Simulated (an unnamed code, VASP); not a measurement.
Zr2S: VASP beside the unnamed code

```
CELL_PARAMETERS angstrom
-2.06427 2.32603 3.11180
2.06427 -2.32603 3.11180
2.06427 2.32603 -3.11180
ATOMIC_POSITIONS crystal
Zr 0.75127 0.75127 0.00000
Zr 0.24873 0.24873 0.00000
S 0.50000 0.00000 0.50000
```

Alike in both runs: functional PBE; k mesh 6 × 6 × 6; occupations gaussian, width 0.1 eV; no spin polarisation.

The unnamed code relaxed the structure, and its values are those at the end. VASP's run is a single point on that final structure, the one shown.

|  | VASP | unnamed code |
| --- | --- | --- |
| version | VASP 6.6.1 | unnamed code |
| potentials or method | VASP PAW PBE potentials, release 64 (Zr_sv, S), cutoff 520 eV | scalar-relativistic, plane waves, PAW |
| valence electrons in the cell | 30 | 30 |

|  | VASP | unnamed code | unnamed code less VASP |
| --- | --- | --- | --- |
| gap on the k mesh at the Fermi level (eV) | none | none | - |
| pressure (GPa) | 0.0 | 0.0 | -0.05 |
| rms of the force components (eV/Å) | 0.002 | 0.003 | +0.0014 |

A gap of «none» marks a metal or a gap that the smearing closes. The functional is the same, so the differences come from potentials, cutoffs and numerics.

Cost of the runs:

- unnamed code: 37 s of wall time on 1 thread of an Arm Neoverse V1, started by `dft run input.yaml --threads 1 --pin off --max-ram 2560MiB --backend cpu --events-out ev --progress --plain --runs-dir out`.

Each time is that of a single run on a shared host, so it is rough. The unnamed code's time covers its whole relaxation, of 9 steps. The unnamed code was a development build. These times show the scale of the cost.
